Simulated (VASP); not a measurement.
InSb3: single point with PBE+D3(BJ)

InSb3:

```
CELL_PARAMETERS angstrom
0.00000 3.72792 3.50425
3.72792 0.00000 3.50425
3.72792 3.72792 0.00000
ATOMIC_POSITIONS crystal
In 0.00000 0.00000 0.00000
Sb 0.25000 0.25000 0.25000
Sb 0.75000 0.75000 0.75000
Sb 0.50000 0.50000 0.50000
```

This cell differs from its parent crystal: strain -0.0600 x Voigt [0, 0, 1, 0, 0, 0].

| Item | Value |
| --- | --- |
| Program | VASP 6.6.1 |
| Task | single point |
| Functional | PBE |
| Dispersion | D3(BJ) |
| Potentials or basis | VASP PAW PBE potentials, release 64 (In_d, Sb) |
| Cutoff | 520 eV |
| k mesh | 12 × 12 × 12 |
| Occupations | gaussian, width 0.15 eV |
| Spin | no spin polarisation |

```
Pressure                   : 4.6 GPa
Band gap on the k mesh     : zero (bands 14 and 15 overlap by 3.79 eV)
Dispersion energy per atom : -0.520 eV
```

Stress tensor (GPa, compression positive):
```
4.24 0.00 0.00
0.00 4.24 0.00
0.00 0.00 5.41
```

Levels at points of the mesh, in eV from the Fermi level:
| k point | band 12 | band 13 | band 14 | band 15 | band 16 | band 17 |
| --- | --- | --- | --- | --- | --- | --- |
| (0.00, 0.00, 0.00) | -2.68 | -2.64 | -2.64 | -1.91 | -1.06 | -1.06 |
| (0.50, 0.00, 0.00) | -3.11 | -2.83 | 0.02 | 0.19 | 1.88 | 2.45 |
| (0.50, 0.50, 0.00) | 0.44 | 0.95 | 0.95 | 1.31 | 1.94 | 1.94 |
| (0.50, 0.00, 0.50) | 0.62 | 0.81 | 1.52 | 1.75 | 1.82 | 1.88 |

It took 5 min on 1 thread of Intel(R) Xeon(R) Platinum 8259CL CPU @ 2.50GHz (Skylake/Cascade Lake), on a shared host, peak memory 0.49 GiB.

Caveat: the cell differs from its parent crystal (strain -0.0600 x Voigt [0, 0, 1, 0, 0, 0]); the cell stands under pressure; spin-orbit coupling is left out, which moves the levels of the heavy elements.
